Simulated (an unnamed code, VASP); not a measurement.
## HfBr: VASP beside the unnamed code

File INCAR:

```
PREC     = Accurate       # precision mode
ENCUT    = 600            # plane-wave cutoff, eV
EDIFF    = 1E-6           # SCF threshold, eV
ISMEAR   = 0              # smearing method
SIGMA    = 0.1            # smearing width, eV
LREAL    = F              # projectors in reciprocal space
LASPH    = T              # aspherical terms in the spheres
NELM     = 60             # most SCF steps
ALGO     = Normal         # electronic algorithm
ISIF     = 3              # what is computed and relaxed
LWAVE    = F              # write WAVECAR
LCHARG   = F              # write CHGCAR
GGA      = PE             # functional
IBRION   = 2              # ionic algorithm
NSW      = 100            # ionic steps
EDIFFG   = -0.01          # ionic threshold
```

File KPOINTS:

```
regular mesh
0
Gamma
  16 16 16
```

File POSCAR:

```
HfBr
1.0
    3.4573501056      0.0000000000      0.0000000000
    0.0000000000      3.4573501056      0.0000000000
    0.0000000000      0.0000000000      3.4573501056
Hf Br
1 1
Direct
    0.5000000000      0.5000000000      0.5000000000
    0.0000000000      0.0000000000      0.0000000000
```

Input for the unnamed code:

```yaml
crystal:
  lattice:
    - [3.4573501056, 0.0, 0.0]
    - [0.0, 3.4573501056, 0.0]
    - [0.0, 0.0, 3.4573501056]
  atoms:
    - { symbol: Hf, position: [0.5, 0.5, 0.5] }
    - { symbol: Br, position: [0.0, 0.0, 0.0] }
basis:
  ecutwfc: 420
kpoints:
  mp_grid: { grid: [16, 16, 16] }
hamiltonian:
  xc: pbe
scf:
  occupations: { method: gaussian, width: 0.1 }
output:
  forces: true
  stress: true
  eigenvalues: true
  write_density: true
  write_potential: true
  elf: true
  volumetric_format: npy
relax:
  adjacent_minimum: "off"
  f_tol: 0.01
  max_steps: 80
  cell: { stress_tol: 0.05 }
```

Change from the starting cell: species swapped into the CsBr type (Pm-3m, No. 221).

Alike in both runs: task relaxation of cell and atoms; functional PBE; k mesh 16 × 16 × 16; occupations gaussian, width 0.1 eV; no spin polarisation.

|  | VASP | unnamed code |
| --- | --- | --- |
| version | VASP 6.6.1 | unnamed code |
| potentials or method | VASP PAW PBE potentials, release 64 (Hf_pv, Br) | scalar-relativistic, plane waves, PAW |
| plane-wave cutoff (eV) | 600 | 420 |
| valence electrons in the cell | 17 | 33 |

|  | VASP | unnamed code | unnamed code less VASP |
| --- | --- | --- | --- |
| gap on the k mesh at the Fermi level, each at its own relaxed structure (eV) | none | none | - |
| relaxed volume (Å³/atom) | 20.48 | 20.63 | +0.152 |
| relaxed length of the cell vector where the two differ most in proportion (Å) | 3.447 | 3.456 | +0.0085 |

A gap of «none» marks a metal or a gap that the smearing closes. VASP's potentials hold 17 valence electrons a cell and the unnamed code's 33, so a difference there can come from the potentials and not from the codes.

Spin-orbit coupling is off throughout.

How long it took:

- unnamed code: 31 s of wall time on 1 thread of an Arm Neoverse V2, started by `dft run input.yaml --threads 1 --pin off --max-ram 2560MiB --backend cpu --events-out ev --progress --plain --runs-dir out`.

Each time is that of a single run on a shared host, so it is rough. The unnamed code's time covers its whole relaxation, of 4 steps. The unnamed code was a development build. These times show the scale of the cost.
